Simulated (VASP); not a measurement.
# Sr (P6_3/mmc) in VASP: a series of runs, part 2 of 2

VASP 6.6.1.

## (3) Single point, LDA (57.84 Å³/atom)

This run uses another cell than the first one, of 57.84 Å³/atom.

Input file INCAR:

```
PREC = Accurate
ENCUT = 520
EDIFF = 1E-6
ISMEAR = -1
SIGMA = 0.08
LREAL = F
LASPH = T
NELM = 60
ALGO = Normal
ISIF = 2
LWAVE = F
LCHARG = F
GGA = CA
NBANDS = 17
```

Input file KPOINTS:

```
regular mesh
0
Gamma
  10 10 5
```

Input file POSCAR:

```
Sr
1.0
    4.3385441004      0.0000000000      0.0000000000
   -2.1692720502      3.7572894063      0.0000000000
    0.0000000000      0.0000000000      7.0966901024
Sr
2
Direct
    0.3333333333      0.6666666667      0.2500000000
    0.6666666667      0.3333333333      0.7500000000
```

Potentials or basis: VASP PAW LDA potentials, release 64 (Sr_sv).

Started as:

```bash
$ cat potpaw_LDA.64/Sr_sv/POTCAR > POTCAR
$ mpirun -np 1 vasp_std > vasp.out
```

OUTCAR:

```text
PREC = Accurate
   ENCUT = 520
   EDIFF = 1E-6
   ISMEAR = -1
   LREAL = F
   LASPH = T
   NELM = 60
   ISIF = 2
   GGA = CA

 ion  position               nearest neighbor table
   1  0.333  0.667  0.250-   2 4.34   2 4.34   2 4.34   2 4.34   2 4.34   2 4.34
   2  0.667  0.333  0.750-   1 4.34   1 4.34   1 4.34   1 4.34   1 4.34   1 4.34

  LATTYP: Found a hexagonal cell.
 ALAT       =     4.3385441004
 C/A-ratio  =     1.6357307747

  Lattice vectors:

 A1 = (   4.3385441004,   0.0000000000,   0.0000000000)
 A2 = (  -2.1692720502,   3.7572894063,   0.0000000000)
 A3 = (   0.0000000000,   0.0000000000,   7.0966901024)

Analysis of symmetry for initial positions (statically):
=====================================================================
 Subroutine PRICEL returns:
 Original cell was already a primitive cell.

 Routine SETGRP: Setting up the symmetry group for a
 hexagonal supercell.

 Subroutine GETGRP returns: Found 24 space group operations
 (whereof 12 operations were pure point group operations)
 out of a pool of 24 trial point group operations.

The static configuration has the point symmetry D_3d.
 The point group associated with its full space group is D_6h.

Analysis of symmetry for dynamics (positions and initial velocities):
=====================================================================
 Subroutine PRICEL returns:
 Original cell was already a primitive cell.

 Routine SETGRP: Setting up the symmetry group for a
 hexagonal supercell.

 Subroutine GETGRP returns: Found 24 space group operations
 (whereof 12 operations were pure point group operations)
 out of a pool of 24 trial point group operations.

The dynamic configuration has the point symmetry D_3d.
 The point group associated with its full space group is D_6h.

 Subroutine INISYM returns: Found 24 space group operations
 (whereof 12 operations are pure point group operations),
 and found     1 'primitive' translations

----------------------------------------------------------------------------------------

                                     Primitive cell

  volume of cell :     115.6843

  direct lattice vectors                    reciprocal lattice vectors
     4.338544100  0.000000000  0.000000000     0.230492068  0.133074657  0.000000000
    -2.169272050  3.757289406  0.000000000     0.000000000  0.266149315  0.000000000
     0.000000000  0.000000000  7.096690102     0.000000000  0.000000000  0.140910761

  length of vectors
     4.338544100  4.338544100  7.096690102     0.266149315  0.266149315  0.140910761

  position of ions in fractional coordinates (direct lattice)
     0.333333333  0.666666667  0.250000000
     0.666666667  0.333333333  0.750000000

  ion indices of the primitive-cell ions
   primitive index   ion index
                 1           1
                 2           2

----------------------------------------------------------------------------------------

 KPOINTS: regular mesh

Automatic generation of k-mesh.
 Grid dimensions read from file:
 generate k-points for:   10   10    5

 Generating k-lattice:

  Cartesian coordinates                     Fractional coordinates (reciprocal lattice)
     0.023049207  0.013307466  0.000000000     0.100000000 -0.000000000  0.000000000
     0.000000000  0.026614931  0.000000000     0.000000000  0.100000000  0.000000000
     0.000000000  0.000000000  0.028182152     0.000000000  0.000000000  0.200000000

  Length of vectors
     0.026614931  0.026614931  0.028182152

  Shift w.r.t. Gamma in fractional coordinates (k-lattice)
     0.000000000  0.000000000  0.000000000

 Subroutine IBZKPT returns following result:
 ===========================================

 Found     42 irreducible k-points:

 Following reciprocal coordinates:
            Coordinates               Weight
  0.000000  0.000000  0.000000      1.000000
  0.100000  0.000000  0.000000      6.000000
  0.200000  0.000000  0.000000      6.000000
  0.300000 -0.000000  0.000000      6.000000
  0.400000 -0.000000  0.000000      6.000000
  0.500000  0.000000  0.000000      3.000000
[... 16 lines left out ...]
  0.300000  0.100000  0.200000     24.000000
  0.400000  0.100000  0.200000     24.000000
 [... further k-points ...]
   k-points           NKPTS =     42   k-points in BZ     NKDIM =     42   number of bands    NBANDS=     17
   number of dos      NEDOS =    301   number of ions     NIONS =      2
   total plane-waves  NPLWV =  55296
   dimension x,y,z NGX =    32 NGY =   32 NGZ =   54
   dimension x,y,z NGXF=    64 NGYF=   64 NGZF=  108
   ions per type =               2
   NGX,Y,Z   is equivalent  to a cutoff of  12.26, 12.26, 12.65 a.u.
   NGXF,Y,Z  is equivalent  to a cutoff of  24.52, 24.52, 25.30 a.u.
 SYSTEM =  unknown system
   PREC   = accura    normal or accurate (medium, high low for compatibility)
   ISTART =      0    job   : 0-new  1-cont  2-samecut
   ICHARG =      2    charge: 1-file 2-atom 10-const
   ISPIN  =      1    spin polarized calculation?
   LNONCOLLINEAR =      F non collinear calculations
   LSORBIT =      F    spin-orbit coupling
   LASPH  =      T    aspherical Exc in radial PAW
   ENCUT  =  520.0 eV  38.22 Ry    6.18 a.u.   8.07  8.07 13.20*2*pi/ulx,y,z
   NELM   =     60;   NELMIN=  2; NELMDL= -5     # of ELM steps
   EDIFF  = 0.1E-05   stopping-criterion for ELM
   LREAL  =      F    real-space projection
   EDIFFG = 0.1E-04   stopping-criterion for IOM
   NSW    =      0    number of steps for IOM
   IBRION =     -1    ionic relax: 0-MD 1-quasi-New 2-CG
   NFREE  =      0    steps in history (QN), initial steepest desc. (CG)
   ISIF   =      2    stress and relaxation
   ISYM   =      2    0-nonsym 1-usesym 2-fastsym
   POTIM  = 0.5000    time-step for ionic-motion
   TEBEG  =    0.0;   TEEND  =   0.0 temperature during run
   PSTRESS=    0.0 pullay stress
   NELECT =      20.0000    total number of electrons
   NUPDOWN=      -1.0000    fix difference up-down
   EMIN   =  10.00;   EMAX   =-10.00  energy-range for DOS
   EFERMI =   0.00;   METHOD = LEGACY
   ISMEAR =    -1;   SIGMA  =   0.08  broadening in eV -4-tet -1-fermi 0-gaus
   EFERMI_NEDOS =   21; number of points for ismear=-14 and -15
   IALGO  =     38    algorithm
   IMIX   =      4    mixing-type and parameters
     AMIX     =   0.40;   BMIX     =  1.00
     AMIX_MAG =   1.60;   BMIX_MAG =  1.00
  volume/ion in A,a.u.               =      57.84       390.34
  Fermi-wavevector in a.u.,A,eV,Ry     =   0.911997  1.723424 11.316485  0.831738
  Thomas-Fermi vector in A             =   2.036341
   LORBIT       =      0    0 simple, 1 ext, 2 COOP (PROOUT), +10 PAW based schemes
   GGA     = CA    functional components
   LHFCALC =     F    Hartree Fock is set to
   AEXX    =    0.0000 exact exchange contribution
   IVDW    =     0    specifies the selected vdW correction
   LEPSILON=     F    determine dielectric tensor
   LRPA    =     F    only Hartree local field effects (RPA)
 non-spin polarized calculation
  energy-cutoff  :      520.00
  volume of cell :      115.68
 maximum number of plane-waves:      3134
   NGX = 17   NGY = 17   NGZ = 27

 number of electron      20.0000000 magnetization

 Free energy of the ion-electron system (eV)
  ---------------------------------------------------
  ext. energy  EPLUGINS =         0.00000000
  ---------------------------------------------------
  free energy    TOTEN  =        -3.70062019 eV

  energy without entropy =       -3.64055101  energy(sigma->0) =       -3.67058560

 E-fermi :   1.2584     XC(G=0):  -7.4003

 val. band max:        1.2284302655   @ k =   0.3000   0.3000   0.0000
 cond. band min:       1.2601364150   @ k =   0.3000   0.3000   0.0000
 fundamental gap:      0.0317061495
 Fermi energy:         1.2584326115

 k-point     1 :       0.0000    0.0000    0.0000
  band No.  band energies     occupation
      1     -35.3009      2.00000
      2     -35.2897      2.00000
      3     -17.4572      2.00000
      4     -17.3161      2.00000
      5     -17.3161      2.00000
      6     -17.2929      2.00000
[... 9 lines left out ...]
     16       3.7846      0.00000
     17       4.2701      0.00000
[... 441 lines left out ...]
 k-point    24 :       0.4000    0.1000    0.2000
  band No.  band energies     occupation
      1     -35.2893      2.00000
      2     -35.2863      2.00000
      3     -17.4454      2.00000
      4     -17.4238      2.00000
      5     -17.3722      2.00000
      6     -17.3538      2.00000
[... 9 lines left out ...]
     16       4.8370      0.00000
     17       5.1364      0.00000

 [... further k-points ...]

------------------------ aborting loop because EDIFF is reached ----------------------------------------

  FORCE on cell =-STRESS in cart. coord.  units (eV):
  Direction    XX          YY          ZZ          XY          YZ          ZX
  --------------------------------------------------------------------------------------
  -------------------------------------------------------------------------------------
  Total       -1.2484935     -1.2484935     -1.2157452      0.0000000     -0.0000000      0.0000000
  in kB      -17.2910892    -17.2910892    -16.8375393      0.0000000     -0.0000000      0.0000000
  external PRESSURE =     -17.1399059 kB  Pullay stress =       0.0000000 kB

 VOLUME and BASIS-vectors are now :
 -----------------------------------------------------------------------------
  energy-cutoff  :      520.00
  volume of cell :      115.68
      direct lattice vectors                 reciprocal lattice vectors
     4.338544100  0.000000000  0.000000000     0.230492068  0.133074657  0.000000000
    -2.169272050  3.757289406  0.000000000     0.000000000  0.266149315  0.000000000
     0.000000000  0.000000000  7.096690102     0.000000000  0.000000000  0.140910761

 POSITION                                       TOTAL-FORCE (eV/Angst)
 -----------------------------------------------------------------------------------
     -0.00000      2.50486      1.77417        -0.000000      0.000000     -0.000000
      2.16927      1.25243      5.32252         0.000000     -0.000000      0.000000
 -----------------------------------------------------------------------------------
    total drift:                               -0.000000      0.000000     -0.000000

  FREE ENERGIE OF THE ION-ELECTRON SYSTEM (eV)
  ---------------------------------------------------
  free  energy   TOTEN  =        -3.7006201904 eV

  energy  without entropy=       -3.6405510060  energy(sigma->0) =       -3.67058560
```

OSZICAR:

```text
N       E                     dE             d eps       ncg     rms          rms(c)
DAV:   1     0.106735178915E+03    0.10674E+03   -0.93205E+03  1428   0.981E+02
DAV:   2     0.450189130178E+01   -0.10223E+03   -0.10072E+03  1864   0.230E+02
DAV:   3    -0.353034343509E+01   -0.80322E+01   -0.80125E+01  2603   0.459E+01
DAV:   4    -0.369798970672E+01   -0.16765E+00   -0.16719E+00  1942   0.626E+00
DAV:   5    -0.370264454472E+01   -0.46548E-02   -0.46541E-02  2346   0.733E-01    0.153E+01
DAV:   6    -0.370154352461E+01    0.11010E-02   -0.13088E-02  1895   0.125E+00    0.857E+00
DAV:   7    -0.370060761032E+01    0.93591E-03   -0.21450E-02  1786   0.156E+00    0.436E-01
DAV:   8    -0.370055579337E+01    0.51817E-04   -0.34686E-03  2424   0.287E-01    0.146E-01
DAV:   9    -0.370060513887E+01   -0.49345E-04   -0.13139E-04  2015   0.579E-02    0.480E-02
DAV:  10    -0.370061981385E+01   -0.14675E-04   -0.14648E-05  1967   0.282E-02    0.933E-03
DAV:  11    -0.370062019038E+01   -0.37653E-06   -0.51973E-07  1447   0.477E-03
   1 F= -.37006202E+01 E0= -.36705856E+01  d E =-.600692E-01
```

stdout:

```text
POSCAR found type information on POSCAR Sr
 POSCAR found :  1 types and       2 ions
 scaLAPACK will be used
 LDA part: xc-table for (Slater(with rela. corr.)+CA(PZ))
 , standard interpolation
 POSCAR, INCAR and KPOINTS ok, starting setup
 FFT: planning ... GRIDC
 FFT: planning ... GRID_SOFT
 FFT: planning ... GRID
 WAVECAR not read
 entering main loop
```

Run time: 71 s. Hardware: 1 thread of AMD EPYC 7R13 (Zen 3), shared host; peak memory 0.19 GiB.

Results:

- Free energy: -3.7006 eV
- Pressure: -1.7 GPa
- Band gap on the k mesh: zero (bands 10 and 11 overlap by 0.12 eV)

The gap in the log of VASP goes by the Fermi energy; the results here count the filled bands.